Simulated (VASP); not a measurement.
The system is Ge.

```
Ge
1.0
     6.42473    0.00000    0.00000
     0.00000    6.42473    0.00000
     0.00000    0.00000    3.04317
Ge
6
Direct
  0.14026 0.35974 0.25000
  0.85974 0.64026 0.25000
  0.35974 0.85974 0.75000
  0.64026 0.14026 0.75000
  0.50000 0.50000 0.00000
  0.00000 0.00000 0.50000
```

The cell was generated, and may not be a known phase.

```yaml
Program: VASP 6.6.1
Task: relaxation of cell and atoms
Functional: PBE
Potentials_or_basis: VASP PAW PBE potentials, release 64 (Ge_d)
Cutoff: 600 eV
k_mesh: 4 × 4 × 6
Occupations: gaussian, width 0.1 eV
Spin: no spin polarisation
```

At the start: pressure 0.2 GPa; volume 20.94 Å³/atom.

Question: Where does the relaxation end?

Answer: Over 8 steps the energy falls by 51.4 meV/atom and the volume is 20.60 Å³/atom (-1.6 %); space group P-4n2 (No. 118, to 0.1 Å) before and after.

The path:
| step | energy change (eV) | largest force (eV/Å) | pressure (GPa) | volume (Å³) |
| --- | --- | --- | --- | --- |
| 1 | 0.0000 | 0.1780 | 0.23 | 125.61 |
| 2 | -0.1888 | 0.1582 | -0.67 | 126.08 |
| 3 | -0.0711 | 0.3122 | -0.48 | 126.43 |
| 4 | -0.2909 | 0.1536 | -1.28 | 126.40 |
| 5 | -0.2921 | 0.1564 | -1.23 | 126.42 |
| 6 | -0.3050 | 0.0837 | 0.36 | 122.88 |
| 7 | -0.3060 | 0.0974 | 0.12 | 123.52 |
| 8 | -0.3081 | 0.0273 | 0.15 | 123.59 |

Final structure:
```cif
data_structure
_symmetry_space_group_name_H-M 'P 1'
_symmetry_Int_Tables_number 1
_cell_length_a 6.6176
_cell_length_b 6.6176
_cell_length_c 2.8221
_cell_angle_alpha 90.000
_cell_angle_beta 90.000
_cell_angle_gamma 90.000
_cell_volume 123.59
loop_
_atom_site_label
_atom_site_type_symbol
_atom_site_fract_x
_atom_site_fract_y
_atom_site_fract_z
_atom_site_occupancy
Ge1 Ge 0.13645 0.36355 0.25000 1
Ge2 Ge 0.86355 0.63645 0.25000 1
Ge3 Ge 0.36355 0.86355 0.75000 1
Ge4 Ge 0.63645 0.13645 0.75000 1
Ge5 Ge 0.50000 0.50000 0.00000 1
Ge6 Ge 0.00000 0.00000 0.50000 1
```

The PBE cell relaxation behind this (6 atoms in its input) took 22 min (wall time) on one MPI rank of Intel Xeon 8259CL. Command: `mpirun -np 1 vasp_std > vasp.out`. The host was shared, so the time is rough.
